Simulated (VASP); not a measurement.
Input of a VASP 6.6.1 run:

The input INCAR:

```
SYSTEM = S
PREC = Accurate
ENCUT = 600
EDIFF = 1E-6
ISMEAR = 0
SIGMA = 0.05
LREAL = Auto
LASPH = .TRUE.
NELM = 80
ALGO = Normal
ISIF = 3
LWAVE = .FALSE.
LCHARG = .FALSE.
GGA = CA
IBRION = 2
NSW = 50
EDIFFG = -0.01
LUSENCCL = .FALSE.
```

The input KPOINTS:

```
Automatic mesh
0
G
  4 4 4
  0 0 0
```

Contents of POSCAR:

```
S
1.0
    0.0000000000      6.1236731341     11.7640810589
    4.9843033569      0.0000000000     11.7640810589
    4.9843033569      6.1236731341      0.0000000000
S
32
Direct
    0.0776370965      0.2809628267      0.2582555381
    0.3831445387      0.2582555381      0.2809628267
    0.2582555381      0.3831445387      0.0776370965
    0.2809628267      0.0776370965      0.3831445387
    0.1723629035      0.9690371733      0.9917444619
    0.8668554613      0.9917444619      0.9690371733
    0.9917444619      0.8668554613      0.1723629035
    0.9690371733      0.1723629035      0.8668554613
    0.3136706473      0.4382728511      0.4109034650
    0.8371530366      0.4109034650      0.4382728511
    0.4109034650      0.8371530366      0.3136706473
    0.4382728511      0.3136706473      0.8371530366
    0.9363293527      0.8117271489      0.8390965350
    0.4128469634      0.8390965350      0.8117271489
    0.8390965350      0.4128469634      0.9363293527
    0.8117271489      0.9363293527      0.4128469634
    0.5218330066      0.3812549000      0.3062269349
    0.7906851584      0.3062269349      0.3812549000
    0.3062269349      0.7906851584      0.5218330066
    0.3812549000      0.5218330066      0.7906851584
    0.7281669934      0.8687451000      0.9437730651
    0.4593148416      0.9437730651      0.8687451000
    0.9437730651      0.4593148416      0.7281669934
    0.8687451000      0.7281669934      0.4593148416
    0.4510553604      0.5645737685      0.1214373997
    0.8629334714      0.1214373997      0.5645737685
    0.1214373997      0.8629334714      0.4510553604
    0.5645737685      0.4510553604      0.8629334714
    0.7989446396      0.6854262315      0.1285626003
    0.3870665286      0.1285626003      0.6854262315
    0.1285626003      0.3870665286      0.7989446396
    0.6854262315      0.7989446396      0.3870665286
```

Potentials or basis: VASP PAW LDA potentials, release 64 (S).

Launch:

```sh
$ cat potpaw_LDA.64/S/POTCAR > POTCAR
$ mpirun -np 1 vasp_std > vasp.out
```

(1) What does it give for the relaxed cell?

(2) Predict the band gap on the k mesh.

Answers

(1) a = 13.253 Å, b = 12.766 Å, c = 7.890 Å, α = 75.75°, β = 69.01°, γ = 35.24°.

(2) 1.67 eV (least direct gap 1.89 eV).

Run time: the LDA cell relaxation behind this (32 atoms in its input) took 14 min of wall time on one NVIDIA H100 GPU, with one MPI rank of AMD EPYC 7R13 (Zen 3). The host and GPU were shared with other jobs.
